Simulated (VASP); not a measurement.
A run of VASP 6.6.1 is set up as follows.

The input INCAR:

```
SYSTEM = BaO
  PREC = Accurate
  ENCUT = 520
  EDIFF = 1E-8
  ISMEAR = -1
  SIGMA = 0.02
  LREAL = .False.
  LASPH = .True.
  NELM = 120
  ALGO = Normal
  ISIF = 2
  LWAVE = .False.
  LCHARG = .False.
  LEFG = .True.
  NBANDS = 15
  GGA_COMPAT = .False.
```

The input KPOINTS:

```
Automatic mesh
0
Gamma
  8 8 8
  0 0 0
```

Contents of POSCAR:

```
BaO
1.0
    0.0000000000      2.7772294936      2.7772294936
    2.7772294936      0.0000000000      2.7772294936
    2.7772294936      2.7772294936      0.0000000000
Ba O
1 1
Direct
    0.0000000000      0.0000000000      0.0000000000
    0.5000000000      0.5000000000      0.5000000000
```

Potentials or basis: VASP PAW LDA potentials, release 64 (Ba_sv, O).

Launch:

```sh
$ cat potpaw_LDA.64/Ba_sv/POTCAR potpaw_LDA.64/O/POTCAR > POTCAR
$ mpirun -np 1 vasp_std > vasp.out
```

Q: Estimate the pressure.

A: -3.1 GPa.

Q: Predict the band gap on the k mesh.

A: 1.86 eV.

Caveat: the cell stands under tension; spin-orbit coupling is left out, which moves the levels of the heavy elements. A k mesh can miss the band edges.

Time and hardware: the VASP run behind this (2 atoms in its input) took 28 s on one MPI rank of Intel Xeon Platinum 8259CL (Skylake/Cascade Lake). The host was shared with other jobs, which can slow a run.
